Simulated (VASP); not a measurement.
# CdS (P6_3mc) in VASP: single point with PBEsol

Aim: the single point of CdS with PBEsol.

All numbers are computed with VASP 6.6.1; they aren't measurements. Logs are shortened: lines on timing, memory, paths and dates and some standing lists are left out, and cuts for length are marked.

## 1. The cell of the first run

It takes space group P6_3mc (No. 186, hexagonal). The conventional cell has a = 4.302 Å, b = 4.302 Å, c = 6.427 Å, α = 90.00°, β = 90.00°, γ = 120.00°. Cd (site symmetry 3m) has 4 S at 2.55 to 2.57 Å within 3.4 Å. Within 3.4 Å of S (site symmetry 3m) lie 4 Cd at 2.55 to 2.57 Å.

## 2. Single point, PBEsol

INCAR

```
SYSTEM = CdS
PREC = Accurate
ENCUT = 400
EDIFF = 1E-6
ISMEAR = -1
SIGMA = 0.05
LREAL = .FALSE.
LASPH = .TRUE.
NELM = 120
ALGO = Normal
ISIF = 2
LWAVE = .FALSE.
LCHARG = .FALSE.
GGA = PS
NBANDS = 26
GGA_COMPAT = .FALSE.
```

KPOINTS

```
Automatic mesh
0
G
  6 6 4
  0 0 0
```

POSCAR

```
CdS
1.0
    4.3022249176     -0.0000002887      0.0000000000
   -2.1511122088      3.7258362157      0.0000000000
    0.0000000000      0.0000000000      6.4266418497
Cd S
2 2
Direct
    0.6666670000      0.3333330000      0.4897630000
    0.3333330000      0.6666670000      0.9897630000
    0.3333330000      0.6666670000      0.3862370000
    0.6666670000      0.3333330000      0.8862370000
```

Potentials or basis: VASP PAW PBE potentials, release 64 (Cd, S).

Run with:

```bash
> cat potpaw_PBE.64/Cd/POTCAR potpaw_PBE.64/S/POTCAR > POTCAR
> mpirun -np 1 vasp_std > vasp.out
```

OUTCAR:

```text
SYSTEM = CdS
   PREC = Accurate
   ENCUT = 400
   EDIFF = 1E-6
   ISMEAR = -1
   LREAL = .FALSE.
   LASPH = .TRUE.
   NELM = 120
   ISIF = 2
   GGA = PS

 ion  position               nearest neighbor table
   1  0.667  0.333  0.490-   4 2.55   3 2.57   3 2.57   3 2.57
   2  0.333  0.667  0.990-   3 2.55   4 2.57   4 2.57   4 2.57
   3  0.333  0.667  0.386-   2 2.55   1 2.57   1 2.57   1 2.57
   4  0.667  0.333  0.886-   1 2.55   2 2.57   2 2.57   2 2.57

  LATTYP: Found a hexagonal cell.
 ALAT       =     4.3022249176
 C/A-ratio  =     1.4937949486

  Lattice vectors:

 A1 = (   4.3022249176,  -0.0000002887,   0.0000000000)
 A2 = (  -2.1511122088,   3.7258362157,   0.0000000000)
 A3 = (   0.0000000000,   0.0000000000,   6.4266418497)

Analysis of symmetry for initial positions (statically):
=====================================================================
 Subroutine PRICEL returns:
 Original cell was already a primitive cell.

 Routine SETGRP: Setting up the symmetry group for a
 hexagonal supercell.

 Subroutine GETGRP returns: Found 12 space group operations
 (whereof  6 operations were pure point group operations)
 out of a pool of 24 trial point group operations.

The static configuration has the point symmetry C_3v.
 The point group associated with its full space group is C_6v.

Analysis of symmetry for dynamics (positions and initial velocities):
=====================================================================
 Subroutine PRICEL returns:
 Original cell was already a primitive cell.

 Routine SETGRP: Setting up the symmetry group for a
 hexagonal supercell.

 Subroutine GETGRP returns: Found 12 space group operations
 (whereof  6 operations were pure point group operations)
 out of a pool of 24 trial point group operations.

The dynamic configuration has the point symmetry C_3v.
 The point group associated with its full space group is C_6v.

 Subroutine INISYM returns: Found 12 space group operations
 (whereof  6 operations are pure point group operations),
 and found     1 'primitive' translations

----------------------------------------------------------------------------------------

                                     Primitive cell

  volume of cell :     103.0151

[... 84 lines left out ...]
   LSORBIT =      F    spin-orbit coupling
   LASPH  =      T    aspherical Exc in radial PAW
   ENCUT  =  400.0 eV  29.40 Ry    5.42 a.u.   7.02  7.02 10.48*2*pi/ulx,y,z
   NELM   =    120;   NELMIN=  2; NELMDL= -5     # of ELM steps
   EDIFF  = 0.1E-05   stopping-criterion for ELM
   LREAL  =      F    real-space projection
   EDIFFG = 0.1E-04   stopping-criterion for IOM
   NSW    =      0    number of steps for IOM
   IBRION =     -1    ionic relax: 0-MD 1-quasi-New 2-CG
   NFREE  =      0    steps in history (QN), initial steepest desc. (CG)
   ISIF   =      2    stress and relaxation
   ISYM   =      2    0-nonsym 1-usesym 2-fastsym
   POTIM  = 0.5000    time-step for ionic-motion
   TEBEG  =    0.0;   TEEND  =   0.0 temperature during run
   PSTRESS=    0.0 pullay stress
   NELECT =      36.0000    total number of electrons
   NUPDOWN=      -1.0000    fix difference up-down
   EMIN   =  10.00;   EMAX   =-10.00  energy-range for DOS
   EFERMI =   0.00;   METHOD = LEGACY
   ISMEAR =    -1;   SIGMA  =   0.05  broadening in eV -4-tet -1-fermi 0-gaus
   EFERMI_NEDOS =   21; number of points for ismear=-14 and -15
   IALGO  =     38    algorithm
   IMIX   =      4    mixing-type and parameters
     AMIX     =   0.40;   BMIX     =  1.00
     AMIX_MAG =   1.60;   BMIX_MAG =  1.00
  volume/ion in A,a.u.               =      25.75       173.80
  Fermi-wavevector in a.u.,A,eV,Ry     =   1.153122  2.179085 18.091543  1.329691
  Thomas-Fermi vector in A             =   2.289768
   LORBIT       =      0    0 simple, 1 ext, 2 COOP (PROOUT), +10 PAW based schemes
   GGA     = PS    functional components
   LHFCALC =     F    Hartree Fock is set to
   AEXX    =    0.0000 exact exchange contribution
   IVDW    =     0    specifies the selected vdW correction
   LEPSILON=     F    determine dielectric tensor
   LRPA    =     F    only Hartree local field effects (RPA)
 non-spin polarized calculation
  energy-cutoff  :      400.00
  volume of cell :      103.02
 maximum number of plane-waves:      1890
 NGX is ok and might be reduce to    28

 number of electron      35.9999984 magnetization

 Free energy of the ion-electron system (eV)
  ---------------------------------------------------
  ext. energy  EPLUGINS =         0.00000000
  ---------------------------------------------------
  free energy    TOTEN  =       -13.53454972 eV

  energy without entropy =      -13.53454836  energy(sigma->0) =      -13.53454904

 E-fermi :   1.4235     XC(G=0):  -9.1936

 val. band max:        0.9448245388   @ k =   0.0000   0.0000   0.0000
 cond. band min:       1.8890928246   @ k =   0.0000   0.0000   0.0000
 fundamental gap:      0.9442682859
 Fermi energy:         1.4235189912

 k-point     1 :       0.0000    0.0000    0.0000
  band No.  band energies     occupation
      1     -11.2470      2.00000
      2     -10.7769      2.00000
      3      -6.6661      2.00000
      4      -6.6661      2.00000
      5      -6.6231      2.00000
      6      -6.5974      2.00000
[... 598 lines left out ...]
     25       9.7209      0.00000
     26       9.7209      0.00000

------------------------ aborting loop because EDIFF is reached ----------------------------------------

  FORCE on cell =-STRESS in cart. coord.  units (eV):
  Direction    XX          YY          ZZ          XY          YZ          ZX
  --------------------------------------------------------------------------------------
  -------------------------------------------------------------------------------------
  Total       -2.4321623     -2.4321623     -0.0137865      0.0000000      0.0000000      0.0000000
  in kB      -37.8270242    -37.8270242     -0.2144187      0.0000000      0.0000000      0.0000000
  external PRESSURE =     -25.2894890 kB  Pullay stress =       0.0000000 kB

 VOLUME and BASIS-vectors are now :
 -----------------------------------------------------------------------------
  energy-cutoff  :      400.00
  volume of cell :      103.02
      direct lattice vectors                 reciprocal lattice vectors
     4.302224918 -0.000000289  0.000000000     0.232437880  0.134198052  0.000000000
    -2.151112209  3.725836216  0.000000000     0.000000018  0.268396135  0.000000000
     0.000000000  0.000000000  6.426641850     0.000000000  0.000000000  0.155602261

 POSITION                                       TOTAL-FORCE (eV/Angst)
 -----------------------------------------------------------------------------------
      2.15111      1.24194      3.14753        -0.000000     -0.000000     -0.007479
     -0.00000      2.48389      6.36085        -0.000000      0.000000     -0.007479
     -0.00000      2.48389      2.48221         0.000000     -0.000000      0.007479
      2.15111      1.24194      5.69553        -0.000000      0.000000      0.007479
 -----------------------------------------------------------------------------------
    total drift:                               -0.001484      0.000857      0.001532

  FREE ENERGIE OF THE ION-ELECTRON SYSTEM (eV)
  ---------------------------------------------------
  free  energy   TOTEN  =       -13.5345497238 eV

  energy  without entropy=      -13.5345483590  energy(sigma->0) =      -13.53454904
```

Wall time 16 s (1 thread of Intel Xeon 8481C, shared host); peak memory 0.19 GiB.

Results:

* Free energy: -13.5345 eV
* Pressure: -2.5 GPa
* Largest force: 0.007 eV/Å
* Band gap on the k mesh: 0.94 eV

Forces in eV/Å, atoms in the order of the input:
```
Cd   0.000  0.000 -0.007
Cd   0.000  0.000 -0.007
S    0.000  0.000  0.007
S    0.000  0.000  0.007
```

Levels at points of the mesh, in eV from the valence-band top:
```
           k point  band 16  band 17  band 18  band 19  band 20  band 21
(0.00, 0.00, 0.00)    -0.13    -0.13     0.00     0.94     1.99     6.00
(0.50, 0.00, 0.00)    -2.04    -1.18    -0.85     3.30     3.54     5.31
(0.00, 0.00, 0.50)    -0.55    -0.55    -0.55     2.49     2.49     6.17
(0.50, 0.00, 0.50)    -1.48    -1.01    -1.01     3.43     3.43     5.19
```

Caveat: the PAW data sets were made with another functional, which shifts forces and pressure a little.
